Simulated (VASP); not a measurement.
Runs of VASP 6.6.1 on BiIr. The structure is that of space group Fm-3m (No. 225), or close to it. The cells are those of the table. 

| cell | cutoff (eV) | gap on the mesh (eV) | pressure (GPa) |
| --- | --- | --- | --- |
| a = 3.944 Å, angles 60.0°, 2 atoms | 520 | none | -2.4 |
| a = 3.865 Å, angles 60.0°, 2 atoms | 520 | none | 6.4 |
| a = 3.969 Å, angles 60.0°, 2 atoms | 520 | none | (b) |
| a = 3.891 Å, angles 60.0°, 2 atoms | 520 | none | 3.1 |
| a = 3.936 Å, angles 60.0°, 2 atoms | 520 | none | (a) |
| a = 3.918, b = 3.937, c = 3.937 Å, angles 59.7, 60.2, 60.2°, 2 atoms | 500 | none | -1.1 |

Alike in all rows: level PBEsol; potentials or basis VASP PAW PBE potentials, release 64 (Ir, Bi_d); no spin polarisation; k mesh 10 × 10 × 10; smearing gaussian 0.05 eV.

Question: Estimate the missing entries.

Answer: (a) -1.7; (b) -4.6.

Caveats: the PAW data sets were made with another functional, which shifts forces and pressure a little; spin-orbit coupling is left out, which moves the levels of the heavy elements; the cell stands under pressure (at least some runs); the cell stands under tension (at least some runs).

A k mesh can miss the band edges, and the runs leave out spin-orbit coupling on Bi, Ir.

A gap of «none» marks levels without a gap at the run's occupations.

Cost: 6 timed runs behind this (PBEsol single point; inputs of 2 atoms) needed 16 to 46 s of wall time each (median 17 s), on one MPI rank of Intel Xeon 6975P-C (Granite Rapids) or Intel Xeon 8481C. Launch command: `mpirun -np 1 vasp_std > vasp.out`. The hosts were shared, so the times are rough.
